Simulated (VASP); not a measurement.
In2WSe3, 6 atoms in the cell. It takes space group P-6m2 (No. 187, hexagonal). The conventional cell has a = 3.438 Å, b = 3.438 Å, c = 14.903 Å, α = 90.00°, β = 90.00°, γ = 120.00°. In (site symmetry 3m) has 3 Se at 2.85 Å and 6 In at 3.44 Å within 3.8 Å. Within 3.5 Å of W (site symmetry -6m2) lie 6 Se at 2.55 Å and 6 W at 3.44 Å. Within 3.5 Å of Se (site symmetry 3m) lie 3 W at 2.55 Å and 7 Se at 3.21 to 3.44 Å. Se (site symmetry -6m2) has 6 In at 2.85 Å and 6 Se at 3.44 Å within 3.8 Å. 

```yaml
Program: VASP 6.6.1
Task: relaxation of shape and atoms at fixed volume
Functional: PBE
Potentials_or_basis: VASP PAW PBE potentials, release 64 (In_d, W_sv, Se)
Cutoff: 500 eV
k_mesh: 12 × 12 × 2
Occupations: gaussian, width 0.1 eV
Spin: no spin polarisation
Dipole_correction: no
Further_INCAR_settings: ALGO = Normal; EDIFF = 1e-07; IBRION = 2; EDIFFG = -0.01; NSW = 50; ISIF = 4
```

Potentials or basis: VASP PAW PBE potentials, release 64 (In_d, W_sv, Se).

Launch:

```sh
$ cat potpaw_PBE.64/In_d/POTCAR potpaw_PBE.64/W_sv/POTCAR potpaw_PBE.64/Se/POTCAR > POTCAR
$ mpirun -np 1 vasp_std > vasp.out
```

Hardware: 1 thread of Oxide Virtual Turin-like Processor, with other jobs on the host.

Q: How long does it take, and how much memory?

A: Wall time 19 min on 1 thread of Oxide Virtual Turin-like Processor, with other jobs on the host, peak memory 0.37 GiB. Counts: scf iterations 69, k points 38, ion steps 7.
